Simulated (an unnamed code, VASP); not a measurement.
**Si in VASP and in the unnamed code**

Contents of POSCAR:

```
Si
1.0
    3.8375530000      0.0000000000      0.0000000000
    1.9187765000      3.3234183864      0.0000000000
    1.9187765000      1.1078061288      3.1333489036
Si
2
Direct
    0.7500000000      0.7500000000      0.7500000000
    0.5000000000      0.5000000000      0.5000000000
```

Contents of INCAR.step1:

```
ALGO     = Normal         # electronic algorithm
EDIFF    = 1E-5           # SCF threshold, eV
ENCUT    = 550            # plane-wave cutoff, eV
GGA      = PE             # functional
GGA_COMPAT= F            
ISMEAR   = -1             # smearing method
LASPH    = T              # aspherical terms in the spheres
LCHARG   = F              # write CHGCAR
LREAL    = F              # projectors in reciprocal space
LWAVE    = T              # write WAVECAR
NBANDS   = 11             # bands
NELM     = 120            # most SCF steps
PREC     = Accurate       # precision mode
SIGMA    = 0.02           # smearing width, eV
```

Contents of INCAR.step2:

```
ALGO     = Normal         # electronic algorithm
EDIFF    = 1E-6           # SCF threshold, eV
ENCUT    = 550            # plane-wave cutoff, eV
GGA_COMPAT= F            
ISIF     = 2              # what is computed and relaxed
ISMEAR   = -1             # smearing method
ISTART   = 1            
LASPH    = T              # aspherical terms in the spheres
LCHARG   = F              # write CHGCAR
LMIXTAU  = T            
LREAL    = F              # projectors in reciprocal space
LWAVE    = F              # write WAVECAR
METAGGA  = R2SCAN         # meta-GGA
NBANDS   = 11             # bands
NELM     = 120            # most SCF steps
PREC     = Accurate       # precision mode
SIGMA    = 0.02           # smearing width, eV
```

Contents of KPOINTS:

```
k-points
0
Gamma
  4 4 4
```

Input for the unnamed code:

```yaml
crystal:
  lattice:
    - [3.837553, 0.0, 0.0]
    - [1.9187765000000006, 3.323418386369184, 0.0]
    - [1.9187765000000006, 1.107806128789728, 3.1333489036289377]
  atoms:
    - { symbol: Si, position: [0.7500000000000003, 0.75, 0.7499999999999999] }
    - { symbol: Si, position: [0.5, 0.5, 0.5] }
kpoints:
  mp_grid:
    grid: [4, 4, 4]
hamiltonian:
  xc: r2scan
scf:
  occupations:
    method: fermi_dirac
    width: 0.02
output:
  eigenvalues: true
```

Alike in both runs: task single point; functional r2SCAN; k mesh 4 × 4 × 4; occupations fermi-dirac, width 0.02 eV; no spin polarisation.

|  | VASP | unnamed code |
| --- | --- | --- |
| version | VASP 6.6.1 | unnamed code |
| potentials or method | VASP PAW PBE potentials, release 64 (Si), cutoff 550 eV | plane waves, PAW |
| valence electrons in the cell | 8 | 8 |

VASP gave:

```
gap on the k mesh at the Fermi level (eV) : 0.90
```

Which values does the unnamed code return?

gap on the k mesh at the Fermi level (eV): 0.88.

VASP's potentials were made for PBE, not for r2SCAN. The functional is the same, so the differences come from potentials, cutoffs and numerics.

The k mesh is coarse, so the values compare programs but aren't converged.
